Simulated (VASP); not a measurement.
# BaF2 (Fm-3m) in VASP: further runs, part 2 of 2

VASP 6.6.1.

### 4 Single point, PBE

INCAR

```
PREC = Accurate ; ENCUT = 600
EDIFF = 1E-6 ; ISMEAR = 0
SIGMA = 0.018000000000000002 ; LREAL = F
LASPH = T ; NELM = 120
ALGO = Normal ; ISIF = 2
LWAVE = F ; LCHARG = F
GGA = PE ; NBANDS = 19
GGA_COMPAT = F
```

KPOINTS

```
Automatic mesh
0
Gamma
  8 8 8
```

POSCAR

```
BaF2
1.0
    0.0000000000      3.1000500000      3.1000500000
    3.1000500000      0.0000000000      3.1000500000
    3.1000500000      3.1000500000      0.0000000000
Ba F
1 2
Direct
    0.0000000000      0.0000000000      0.0000000000
    0.7500000000      0.7500000000      0.7500000000
    0.2500000000      0.2500000000      0.2500000000
```

Potentials or basis: VASP PAW PBE potentials, release 64 (Ba_sv, F).

On the command line:

```bash
$ cat potpaw_PBE.64/Ba_sv/POTCAR potpaw_PBE.64/F/POTCAR > POTCAR
$ mpirun -np 1 vasp_std > vasp.out
```

OUTCAR:

```text
PREC = Accurate
   ENCUT = 600
   EDIFF = 1E-6
   ISMEAR = 0
   LREAL = F
   LASPH = T
   NELM = 120
   ISIF = 2
   GGA = PE

 ion  position               nearest neighbor table
   1  0.000  0.000  0.000-   2 2.68   2 2.68   2 2.68   3 2.68   3 2.68   3 2.68   2 2.68   3 2.68

   2  0.750  0.750  0.750-   1 2.68   1 2.68   1 2.68   1 2.68
   3  0.250  0.250  0.250-   1 2.68   1 2.68   1 2.68   1 2.68

  LATTYP: Found a face centered cubic cell.
 ALAT       =     6.2001000000
[... 721 lines left out ...]

  FORCE on cell =-STRESS in cart. coord.  units (eV):
  Direction    XX          YY          ZZ          XY          YZ          ZX
  --------------------------------------------------------------------------------------
  -------------------------------------------------------------------------------------
  Total        0.8469416      0.8469416      0.8469416      0.0000000     -0.0000000      0.0000000
  in kB       22.7734032     22.7734032     22.7734032      0.0000000     -0.0000000      0.0000000
  external PRESSURE =      22.7734032 kB  Pullay stress =       0.0000000 kB

 VOLUME and BASIS-vectors are now :
 -----------------------------------------------------------------------------
  energy-cutoff  :      600.00
  volume of cell :       59.58
      direct lattice vectors                 reciprocal lattice vectors
     0.000000000  3.100050000  3.100050000    -0.161287721  0.161287721  0.161287721
     3.100050000  0.000000000  3.100050000     0.161287721 -0.161287721  0.161287721
     3.100050000  3.100050000  0.000000000     0.161287721  0.161287721 -0.161287721

 POSITION                                       TOTAL-FORCE (eV/Angst)
 -----------------------------------------------------------------------------------
      0.00000      0.00000      0.00000         0.000000     -0.000000     -0.000000
      4.65008      4.65008      4.65008         0.000000      0.000000      0.000000
      1.55002      1.55002      1.55002        -0.000000     -0.000000     -0.000000
 -----------------------------------------------------------------------------------
    total drift:                                0.000000      0.000000      0.000000

  FREE ENERGIE OF THE ION-ELECTRON SYSTEM (eV)
  ---------------------------------------------------
  free  energy   TOTEN  =       -17.1127342690 eV

  energy  without entropy=      -17.1127342690  energy(sigma->0) =      -17.11273427
```

stdout:

```text
POSCAR found type information on POSCAR BaF
 POSCAR found :  2 types and       3 ions
 scaLAPACK will be used
 LDA part: xc-table for (Slater+PW92), standard interpolation
 POSCAR, INCAR and KPOINTS ok, starting setup
 FFT: planning ... GRIDC
 FFT: planning ... GRID_SOFT
 FFT: planning ... GRID
 WAVECAR not read
 entering main loop
```

Run time: 50 s. Hardware: 1 thread of Intel Xeon 8259CL, shared host; peak memory 0.22 GiB.

Results:

| Quantity | Value |
| --- | --- |
| Free energy | -17.1127 eV |
| Pressure | 2.3 GPa |
| Band gap on the k mesh | 6.76 eV (least direct gap 6.84 eV) |

Caveat: spin-orbit coupling is left out, which moves the levels of the heavy elements. A k mesh can miss the band edges.

### 5 Single point, PBE

INCAR

```
SYSTEM = BaF2
  PREC = Accurate
  ENCUT = 600
  EDIFF = 1E-6
  ISMEAR = 0
  SIGMA = 0.019000000000000003
  LREAL = .False.
  LASPH = .True.
  NELM = 120
  ALGO = Normal
  ISIF = 2
  LWAVE = .False.
  LCHARG = .False.
  GGA = PE
  NBANDS = 19
  GGA_COMPAT = .False.
```

KPOINTS

```
regular mesh
0
Gamma
  8 8 8
  0 0 0
```

POSCAR is that of step 4.

On the command line:

```bash
$ cat potpaw_PBE.64/Ba_sv/POTCAR potpaw_PBE.64/F/POTCAR > POTCAR
$ mpirun -np 1 vasp_std > vasp.out
```

Run time: 48 s. Hardware: 1 thread of Intel Xeon 8259CL, shared host; peak memory 0.22 GiB.

It converged, with:

| Quantity | Value |
| --- | --- |
| Free energy | -17.1127 eV |
| Pressure | 2.3 GPa |
| Band gap on the k mesh | 6.76 eV (least direct gap 6.84 eV) |

Levels at points of the mesh, in eV from the valence-band top:
| k point | band 10 | band 11 | band 12 | band 13 | band 14 | band 15 |
| --- | --- | --- | --- | --- | --- | --- |
| (0.00, 0.00, 0.00) | -0.08 | -0.08 | -0.08 | 6.76 | 9.18 | 9.18 |
| (0.50, 0.00, 0.00) | -0.35 | -0.17 | -0.17 | 9.10 | 9.17 | 9.17 |
| (0.50, 0.50, 0.00) | -0.33 | -0.33 | -0.13 | 7.24 | 9.00 | 10.66 |

Caveat: spin-orbit coupling is left out, which moves the levels of the heavy elements.

### 6 Single point, PBE

INCAR

```
  PREC = Accurate
  ENCUT = 600
  EDIFF = 1E-6
  ISMEAR = 0
  SIGMA = 0.02
  LREAL = False
  LASPH = True
  NELM = 120
  ALGO = Normal
  ISIF = 2
  LWAVE = False
  LCHARG = False
  GGA = PE
  NBANDS = 19
  GGA_COMPAT = False
```

KPOINTS

```
Automatic mesh
0
Gamma
  8 8 8
```

POSCAR is that of step 5.

Potentials or basis: VASP PAW PBE potentials, release 64 (Ba_sv, F).

On the command line:

```bash
$ cat potpaw_PBE.64/Ba_sv/POTCAR potpaw_PBE.64/F/POTCAR > POTCAR
$ mpirun -np 1 vasp_std > vasp.out
```

OUTCAR:

```text
PREC = Accurate
   ENCUT = 600
   EDIFF = 1E-6
   ISMEAR = 0
   LREAL = False
   LASPH = True
   NELM = 120
   ISIF = 2
   GGA = PE

 ion  position               nearest neighbor table
   1  0.000  0.000  0.000-   2 2.68   2 2.68   2 2.68   3 2.68   3 2.68   3 2.68   2 2.68   3 2.68

   2  0.750  0.750  0.750-   1 2.68   1 2.68   1 2.68   1 2.68
   3  0.250  0.250  0.250-   1 2.68   1 2.68   1 2.68   1 2.68

  LATTYP: Found a face centered cubic cell.
 ALAT       =     6.2001000000

  Lattice vectors:

 A1 = (   0.0000000000,   3.1000500000,   3.1000500000)
 A2 = (   3.1000500000,   0.0000000000,   3.1000500000)
 A3 = (   3.1000500000,   3.1000500000,   0.0000000000)

Analysis of symmetry for initial positions (statically):
=====================================================================
 Subroutine PRICEL returns:
 Original cell was already a primitive cell.

 Routine SETGRP: Setting up the symmetry group for a
 face centered cubic supercell.

 Subroutine GETGRP returns: Found 48 space group operations
 (whereof 48 operations were pure point group operations)
 out of a pool of 48 trial point group operations.

The static configuration has the point symmetry O_h .

Analysis of symmetry for dynamics (positions and initial velocities):
=====================================================================
 Subroutine PRICEL returns:
 Original cell was already a primitive cell.

 Routine SETGRP: Setting up the symmetry group for a
 face centered cubic supercell.

 Subroutine GETGRP returns: Found 48 space group operations
 (whereof 48 operations were pure point group operations)
 out of a pool of 48 trial point group operations.

The dynamic configuration has the point symmetry O_h .

 Subroutine INISYM returns: Found 48 space group operations
 (whereof 48 operations are pure point group operations),
 and found     1 'primitive' translations

[... 112 lines left out ...]
   EFERMI_NEDOS =   21; number of points for ismear=-14 and -15
   IALGO  =     38    algorithm
   IMIX   =      4    mixing-type and parameters
     AMIX     =   0.40;   BMIX     =  1.00
     AMIX_MAG =   1.60;   BMIX_MAG =  1.00
  volume/ion in A,a.u.               =      19.86       134.03
  Fermi-wavevector in a.u.,A,eV,Ry     =   1.209019  2.284715 19.888011  1.461728
  Thomas-Fermi vector in A             =   2.344609
   LORBIT       =      0    0 simple, 1 ext, 2 COOP (PROOUT), +10 PAW based schemes
   GGA     = PE    functional components
   LHFCALC =     F    Hartree Fock is set to
   AEXX    =    0.0000 exact exchange contribution
   IVDW    =     0    specifies the selected vdW correction
   LEPSILON=     F    determine dielectric tensor
   LRPA    =     F    only Hartree local field effects (RPA)
 non-spin polarized calculation
 Gauss-broadening in eV      SIGMA  =   0.02
  energy-cutoff  :      600.00
  volume of cell :       59.58
 maximum number of plane-waves:      2012
   NGX = 17   NGY = 17   NGZ = 17

 number of electron      24.0000002 magnetization

 Free energy of the ion-electron system (eV)
  ---------------------------------------------------
  ext. energy  EPLUGINS =         0.00000000
  ---------------------------------------------------
  free energy    TOTEN  =       -17.11273427 eV

  energy without entropy =      -17.11273427  energy(sigma->0) =      -17.11273427

 E-fermi :  -1.8871     XC(G=0):  -8.7007

 val. band max:       -2.0724690514   @ k =  -0.2500   0.2500   0.0000
 cond. band min:       4.6915782691   @ k =   0.0000   0.0000   0.0000
 fundamental gap:      6.7640473204
 Fermi energy:        -1.8871219506

 k-point     1 :       0.0000    0.0000    0.0000
  band No.  band energies     occupation
      1     -25.1717      2.00000
      2     -21.0054      2.00000
      3     -20.9570      2.00000
      4     -10.0092      2.00000
      5     -10.0092      2.00000
      6     -10.0092      2.00000
[... 505 lines left out ...]
      6     -10.1457      2.00000
[... 11 lines left out ...]
     18      10.5128      0.00000
     19      11.8434      0.00000

 [... further k-points ...]

------------------------ aborting loop because EDIFF is reached ----------------------------------------

  FORCE on cell =-STRESS in cart. coord.  units (eV):
  Direction    XX          YY          ZZ          XY          YZ          ZX
  --------------------------------------------------------------------------------------
  -------------------------------------------------------------------------------------
  Total        0.8469416      0.8469416      0.8469416     -0.0000000      0.0000000     -0.0000000
  in kB       22.7734030     22.7734030     22.7734030     -0.0000000      0.0000000     -0.0000000
  external PRESSURE =      22.7734030 kB  Pullay stress =       0.0000000 kB

 VOLUME and BASIS-vectors are now :
 -----------------------------------------------------------------------------
  energy-cutoff  :      600.00
  volume of cell :       59.58
      direct lattice vectors                 reciprocal lattice vectors
     0.000000000  3.100050000  3.100050000    -0.161287721  0.161287721  0.161287721
     3.100050000  0.000000000  3.100050000     0.161287721 -0.161287721  0.161287721
     3.100050000  3.100050000  0.000000000     0.161287721  0.161287721 -0.161287721

 POSITION                                       TOTAL-FORCE (eV/Angst)
 -----------------------------------------------------------------------------------
      0.00000      0.00000      0.00000         0.000000      0.000000      0.000000
      4.65008      4.65008      4.65008         0.000000      0.000000      0.000000
      1.55002      1.55002      1.55002        -0.000000     -0.000000     -0.000000
 -----------------------------------------------------------------------------------
    total drift:                                0.000000      0.000000      0.000000

  FREE ENERGIE OF THE ION-ELECTRON SYSTEM (eV)
  ---------------------------------------------------
  free  energy   TOTEN  =       -17.1127342691 eV

  energy  without entropy=      -17.1127342691  energy(sigma->0) =      -17.11273427
```

stdout:

```text
POSCAR found type information on POSCAR BaF
 POSCAR found :  2 types and       3 ions
 scaLAPACK will be used
 LDA part: xc-table for (Slater+PW92), standard interpolation
 POSCAR, INCAR and KPOINTS ok, starting setup
 FFT: planning ... GRIDC
 FFT: planning ... GRID_SOFT
 FFT: planning ... GRID
 WAVECAR not read
 entering main loop
```

Run time: 60 s. Hardware: 1 thread of Intel Xeon 8259CL, shared host; peak memory 0.22 GiB.

Results:

| Item | Value |
| --- | --- |
| Free energy | -17.1127 eV |
| Pressure | 2.3 GPa |
| Band gap on the k mesh | 6.76 eV (least direct gap 6.84 eV) |

Caveat: spin-orbit coupling is left out, which moves the levels of the heavy elements. A k mesh can miss the band edges.

### 7 The runs side by side

```tsv
smearing	gap on the mesh (eV)	pressure (GPa)
gaussian 0.016 eV	6.76	2.3
gaussian 0.017 eV	6.76	2.3
gaussian 0.018 eV	6.76	2.3
gaussian 0.019 eV	6.76	2.3
gaussian 0.02 eV	6.76	2.3
```

Alike in all rows: task single point; level PBE; potentials or basis VASP PAW PBE potentials, release 64 (Ba_sv, F); no spin polarisation; cell as given; k mesh 8 × 8 × 8; cutoff (eV) 600.

Caveats: spin-orbit coupling is left out, which moves the levels of the heavy elements.

Absolute energies hang on the potentials; compare differences alone.
